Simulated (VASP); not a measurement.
Here is a VASP 6.6.1 calculation.

The input INCAR:

```
PREC     = Accurate       # precision mode
ENCUT    = 600            # plane-wave cutoff, eV
EDIFF    = 1E-6           # SCF threshold, eV
ISMEAR   = 0              # smearing method
SIGMA    = 0.1            # smearing width, eV
LREAL    = False          # projectors in reciprocal space
LASPH    = True           # aspherical terms in the spheres
NELM     = 100            # most SCF steps
ALGO     = Fast           # electronic algorithm
ISIF     = 3              # what is computed and relaxed
LWAVE    = False          # write WAVECAR
LCHARG   = False          # write CHGCAR
GGA      = PE             # functional
IBRION   = 2              # ionic algorithm
NSW      = 80             # ionic steps
EDIFFG   = -0.01          # ionic threshold
```

Contents of KPOINTS:

```
Automatic mesh
0
Gamma
  10 10 10
```

The input POSCAR:

```
Zr3Mn
1.0
    4.3732200000      0.0000000000      0.0000000000
    0.0000000000      4.3732200000      0.0000000000
    0.0000000000      0.0000000000      4.3732200000
Zr Mn
3 1
Direct
    0.0000000000      0.5000000000      0.5000000000
    0.5000000000      0.0000000000      0.5000000000
    0.5000000000      0.5000000000      0.0000000000
    0.0000000000      0.0000000000      0.0000000000
```

Potentials or basis: VASP PAW PBE potentials, release 64 (Zr_sv, Mn_pv).

Run with:

```console
$ cat potpaw_PBE.64/Zr_sv/POTCAR potpaw_PBE.64/Mn_pv/POTCAR > POTCAR
$ mpirun -np 1 vasp_std > vasp.out
```

Task: What does it give for the band gap on the k mesh?

Result: Zero (an odd number of electrons rules out a gap without spin polarisation).

Task: What does it give for the relaxed volume?

Result: 19.79 Å³/atom.

Task: Estimate the relaxed cell.

Result: a = 4.294 Å, b = 4.294 Å, c = 4.294 Å, α = 90.00°, β = 90.00°, γ = 90.00°.

The path:
```tsv
step	energy change (eV)	largest force (eV/Å)	pressure (GPa)	volume (Å³)
1	0.0000	0.0000	-5.23	83.64
2	0.1156	0.0000	5.03	75.65
3	-0.0704	0.0000	-0.20	79.30
4	-0.0828	0.0000	-0.04	79.15
```

Caveat: the run has no spin polarisation. Spin polarisation is off, so any magnetic state and its effect on volume and gap are missing.

Time and hardware: the PBE cell relaxation behind this (4 atoms in its input) took 16 min (wall time) on one MPI rank of Intel Xeon 6975P-C (Granite Rapids). The host was shared, so the time is rough.
